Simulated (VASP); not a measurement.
# W (I4/mmm) in VASP: further runs

W is run at these levels: LDA; tasks: electric field gradients.

Everything below comes from runs of VASP 6.6.1. Logs are shortened: lines on timing, memory, paths and dates and some standing lists are left out, and cuts for length are marked.

## Step 1: The cell of the first run

Symmetry: I4/mmm, No. 139, tetragonal system. Conventional cell: a = 2.928 Å, b = 2.928 Å, c = 4.060 Å, α = 90.00°, β = 90.00°, γ = 90.00°. Within 3.8 Å of W (site symmetry 4/mmm) lie 12 W at 2.90 to 2.93 Å.

## Step 2: Electric field gradients, LDA (equal xx and yy strain of +2 %)

The input, INCAR:

```
  PREC = Accurate
  ENCUT = 400
  EDIFF = 1E-8
  ISMEAR = -1
  SIGMA = 0.05
  LREAL = False
  LASPH = True
  NELM = 120
  ALGO = Normal
  ISIF = 2
  LWAVE = False
  LCHARG = False
  LEFG = True
  NBANDS = 13
  GGA_COMPAT = False
```

The input, KPOINTS:

```
regular mesh
0
Gamma
  14 14 14
```

The input, POSCAR:

```
W
1.0
    0.0000000000      2.0706000000      2.0300000000
    2.0706000000      0.0000000000      2.0300000000
    2.0706000000      2.0706000000      0.0000000000
W
1
Direct
    0.0000000000      0.0000000000      0.0000000000
```

Potentials or basis: VASP PAW LDA potentials, release 64 (W_sv).

Run with:

```bash
> cat potpaw_LDA.64/W_sv/POTCAR > POTCAR
> mpirun -np 1 vasp_std > vasp.out
```

OUTCAR:

```text
PREC = Accurate
   ENCUT = 400
   EDIFF = 1E-8
   ISMEAR = -1
   LREAL = False
   LASPH = True
   NELM = 120
   ISIF = 2

 ion  position               nearest neighbor table
   1  0.000  0.000  0.000-

  LATTYP: Found a body centered tetragonal cell.
 ALAT       =     2.9282706022
 C/A-ratio  =     1.3864838847

  Lattice vectors:

 A1 = (   0.0000000000,  -2.0706000000,  -2.0300000000)
 A2 = (   0.0000000000,   2.0706000000,  -2.0300000000)
 A3 = (   2.0706000000,   0.0000000000,   2.0300000000)

Analysis of symmetry for initial positions (statically):
=====================================================================
 Subroutine PRICEL returns:
 Original cell was already a primitive cell.

 Routine SETGRP: Setting up the symmetry group for a
 body centered tetragonal supercell.

 Subroutine GETGRP returns: Found 16 space group operations
 (whereof 16 operations were pure point group operations)
 out of a pool of 16 trial point group operations.

The static configuration has the point symmetry D_4h.

Analysis of symmetry for dynamics (positions and initial velocities):
=====================================================================
 Subroutine PRICEL returns:
 Original cell was already a primitive cell.

 Routine SETGRP: Setting up the symmetry group for a
 body centered tetragonal supercell.

 Subroutine GETGRP returns: Found 16 space group operations
 (whereof 16 operations were pure point group operations)
 out of a pool of 16 trial point group operations.

The dynamic configuration has the point symmetry D_4h.

 Subroutine INISYM returns: Found 16 space group operations
 (whereof 16 operations are pure point group operations),
 and found     1 'primitive' translations

----------------------------------------------------------------------------------------

                                     Primitive cell

  volume of cell :      17.4068

  direct lattice vectors                    reciprocal lattice vectors
     0.000000000  2.070600000  2.030000000    -0.241475901  0.241475901  0.246305419
     2.070600000  0.000000000  2.030000000     0.241475901 -0.241475901  0.246305419
     2.070600000  2.070600000  0.000000000     0.241475901  0.241475901 -0.246305419

  length of vectors
     2.899704185  2.899704185  2.928270602     0.421055318  0.421055318  0.421055318

  position of ions in fractional coordinates (direct lattice)
     0.000000000  0.000000000  0.000000000

  ion indices of the primitive-cell ions
   primitive index   ion index
                 1           1

----------------------------------------------------------------------------------------

 KPOINTS: regular mesh

Automatic generation of k-mesh.
 Grid dimensions read from file:
 generate k-points for:   14   14   14

 Generating k-lattice:

  Cartesian coordinates                     Fractional coordinates (reciprocal lattice)
    -0.017248279  0.017248279  0.017593244     0.071428571 -0.000000000  0.000000000
     0.017248279 -0.017248279  0.017593244    -0.000000000  0.071428571  0.000000000
     0.017248279  0.017248279 -0.017593244     0.000000000  0.000000000  0.071428571

  Length of vectors
     0.030075380  0.030075380  0.030075380

  Shift w.r.t. Gamma in fractional coordinates (k-lattice)
     0.000000000  0.000000000  0.000000000

 Subroutine IBZKPT returns following result:
 ===========================================

 Found    244 irreducible k-points:

 Following reciprocal coordinates:
            Coordinates               Weight
  0.000000  0.000000  0.000000      1.000000
  0.071429  0.000000  0.000000      8.000000
  0.142857  0.000000  0.000000      8.000000
  0.214286  0.000000  0.000000      8.000000
  0.285714  0.000000  0.000000      8.000000
  0.357143  0.000000  0.000000      8.000000
[... 16 lines left out ...]
  0.214286  0.142857  0.000000      8.000000
  0.285714  0.142857  0.000000      8.000000
 [... further k-points ...]
   k-points           NKPTS =    244   k-points in BZ     NKDIM =    244   number of bands    NBANDS=     13
   number of dos      NEDOS =    301   number of ions     NIONS =      1
   total plane-waves  NPLWV =   8000
   dimension x,y,z NGX =    20 NGY =   20 NGZ =   20
   dimension x,y,z NGXF=    40 NGYF=   40 NGZF=   40
   ions per type =               1
   NGX,Y,Z   is equivalent  to a cutoff of  11.47, 11.47, 11.35 a.u.
   NGXF,Y,Z  is equivalent  to a cutoff of  22.93, 22.93, 22.71 a.u.
 SYSTEM =  unknown system
   PREC   = accura    normal or accurate (medium, high low for compatibility)
   ISTART =      0    job   : 0-new  1-cont  2-samecut
   ICHARG =      2    charge: 1-file 2-atom 10-const
   ISPIN  =      1    spin polarized calculation?
   LNONCOLLINEAR =      F non collinear calculations
   LSORBIT =      F    spin-orbit coupling
   LASPH  =      T    aspherical Exc in radial PAW
   ENCUT  =  400.0 eV  29.40 Ry    5.42 a.u.   4.73  4.73  4.78*2*pi/ulx,y,z
   NELM   =    120;   NELMIN=  2; NELMDL= -5     # of ELM steps
   EDIFF  = 0.1E-07   stopping-criterion for ELM
   LREAL  =      F    real-space projection
   EDIFFG = 0.1E-06   stopping-criterion for IOM
   NSW    =      0    number of steps for IOM
   IBRION =     -1    ionic relax: 0-MD 1-quasi-New 2-CG
   NFREE  =      0    steps in history (QN), initial steepest desc. (CG)
   ISIF   =      2    stress and relaxation
   ISYM   =      2    0-nonsym 1-usesym 2-fastsym
   POTIM  = 0.5000    time-step for ionic-motion
   TEBEG  =    0.0;   TEEND  =   0.0 temperature during run
   PSTRESS=    0.0 pullay stress
   NELECT =      14.0000    total number of electrons
   NUPDOWN=      -1.0000    fix difference up-down
   EMIN   =  10.00;   EMAX   =-10.00  energy-range for DOS
   EFERMI =   0.00;   METHOD = LEGACY
   ISMEAR =    -1;   SIGMA  =   0.05  broadening in eV -4-tet -1-fermi 0-gaus
   EFERMI_NEDOS =   21; number of points for ismear=-14 and -15
   IALGO  =     38    algorithm
   IMIX   =      4    mixing-type and parameters
     AMIX     =   0.40;   BMIX     =  1.00
     AMIX_MAG =   1.60;   BMIX_MAG =  1.00
  volume/ion in A,a.u.               =      17.41       117.47
  Fermi-wavevector in a.u.,A,eV,Ry     =   1.522456  2.877024 31.536558  2.317872
  Thomas-Fermi vector in A             =   2.631033
   LORBIT       =      0    0 simple, 1 ext, 2 COOP (PROOUT), +10 PAW based schemes
   GGA     = CA    functional components
   LHFCALC =     F    Hartree Fock is set to
   AEXX    =    0.0000 exact exchange contribution
   IVDW    =     0    specifies the selected vdW correction
   LEPSILON=     F    determine dielectric tensor
   LRPA    =     F    only Hartree local field effects (RPA)
 non-spin polarized calculation
  energy-cutoff  :      400.00
  volume of cell :       17.41
 maximum number of plane-waves:       331
   NGX =  9   NGY =  9   NGZ =  9

 number of electron      13.9999997 magnetization

 Free energy of the ion-electron system (eV)
  ---------------------------------------------------
  ext. energy  EPLUGINS =         0.00000000
  ---------------------------------------------------
  free energy    TOTEN  =       -13.48227632 eV

  energy without entropy =      -13.47133587  energy(sigma->0) =      -13.47680609

 E-fermi :   9.5487     XC(G=0): -13.3022

 val. band max:        9.5473941793   @ k =  -0.2857   0.1429   0.0714
 cond. band min:       9.5601684168   @ k =  -0.3571  -0.0000   0.1429
 fundamental gap:      0.0127742375
 Fermi energy:         9.5486516106

 k-point     1 :       0.0000    0.0000    0.0000
  band No.  band energies     occupation
      1     -63.7866      2.00000
      2     -27.7367      2.00000
      3     -27.7367      2.00000
      4     -27.7186      2.00000
      5       0.9587      2.00000
      6       8.9614      1.99998
      7       8.9614      1.99998
      8       9.1943      1.99833
      9      11.6913      0.00000
     10      12.0383      0.00000
     11      22.3623      0.00000
     12      27.0198      0.00000
     13      27.0198      0.00000
[... 353 lines left out ...]
 k-point    24 :       0.2857    0.1429    0.0000
  band No.  band energies     occupation
      1     -63.7355      2.00000
      2     -28.2174      2.00000
      3     -27.8780      2.00000
      4     -27.8512      2.00000
      5       3.5879      2.00000
      6       7.4769      2.00000
      7       9.3480      1.96451
      8       9.9931      0.00028
      9      11.3667      0.00000
     10      12.7889      0.00000
     11      23.7576      0.00000
     12      26.6710      0.00000
     13      28.5452      0.00000

 [... further k-points ...]

------------------------ aborting loop because EDIFF is reached ----------------------------------------

  FORCE on cell =-STRESS in cart. coord.  units (eV):
  Direction    XX          YY          ZZ          XY          YZ          ZX
  --------------------------------------------------------------------------------------
  -------------------------------------------------------------------------------------
  Total       -2.5358502     -2.5358502     -3.1605680      0.0000000      0.0000000      0.0000000
  in kB     -233.4079962   -233.4079962   -290.9090701      0.0000000      0.0000000      0.0000000
  external PRESSURE =    -252.5750208 kB  Pullay stress =       0.0000000 kB

 VOLUME and BASIS-vectors are now :
 -----------------------------------------------------------------------------
  energy-cutoff  :      400.00
  volume of cell :       17.41
      direct lattice vectors                 reciprocal lattice vectors
     0.000000000  2.070600000  2.030000000    -0.241475901  0.241475901  0.246305419
     2.070600000  0.000000000  2.030000000     0.241475901 -0.241475901  0.246305419
     2.070600000  2.070600000  0.000000000     0.241475901  0.241475901 -0.246305419

 POSITION                                       TOTAL-FORCE (eV/Angst)
 -----------------------------------------------------------------------------------
      0.00000      0.00000      0.00000        -0.000000      0.000000      0.000000
 -----------------------------------------------------------------------------------
    total drift:                                0.000000      0.000000      0.000000

  FREE ENERGIE OF THE ION-ELECTRON SYSTEM (eV)
  ---------------------------------------------------
  free  energy   TOTEN  =       -13.4822763221 eV

  energy  without entropy=      -13.4713358664  energy(sigma->0) =      -13.47680609

 Electric field gradients (V/A^2)
---------------------------------------------------------------------
 ion       V_xx      V_yy      V_zz      V_xy      V_xz      V_yz
---------------------------------------------------------------------
   1      -4.768    -4.768     9.536    -0.000     0.000     0.000
---------------------------------------------------------------------

 Electric field gradients after diagonalization (V/A^2)
 (convention: |V_zz| > |V_xx| > |V_yy|)
----------------------------------------------------------------------
 ion       V_xx      V_yy      V_zz     asymmetry (V_yy - V_xx)/ V_zz
----------------------------------------------------------------------
   1      -4.769    -4.768     9.536       0.000
----------------------------------------------------------------------

           NMR quadrupolar parameters

 Cq : quadrupolar parameter    Cq=e*Q*V_zz/h
 eta: asymmetry parameters     (V_yy - V_xx)/ V_zz
 Q  : nuclear electric quadrupole moment in mb (millibarn)
----------------------------------------------------------------------
 ion       Cq(MHz)       eta       Q (mb)
----------------------------------------------------------------------
   1       0.023       0.000       1.000
----------------------------------------------------------------------
```

Run time: 39 s. Hardware: 1 thread of Intel Xeon 8481C, shared host; peak memory 0.15 GiB.

What came out:

| Quantity | Value |
| --- | --- |
| Free energy | -13.4823 eV |
| Pressure | -25.3 GPa |
| Band gap on the k mesh | zero (bands 7 and 8 overlap by 3.63 eV) |
| Largest electric field gradient by atom | W +9.5 V/Å² |

Stress tensor (GPa, compression positive):
```
-23.34   0.00   0.00
  0.00 -23.34   0.00
  0.00   0.00 -29.09
```

Electric field gradients, principal values (V/Å²):
| atom | least | middle | greatest (by size) |
| --- | --- | --- | --- |
| 1 W | -4.768 | -4.769 | 9.536 |

Caveat: the cell differs from its parent crystal (equal xx and yy strain of +2 %); the stress differs along the axes, from -29 to -23 GPa; without QUAD_EFG the Cq values of the log hold for a quadrupole moment of 1 mb, not for the nuclei; spin-orbit coupling is left out, which moves the levels of the heavy elements.

(Continued in part 2 of 2.)
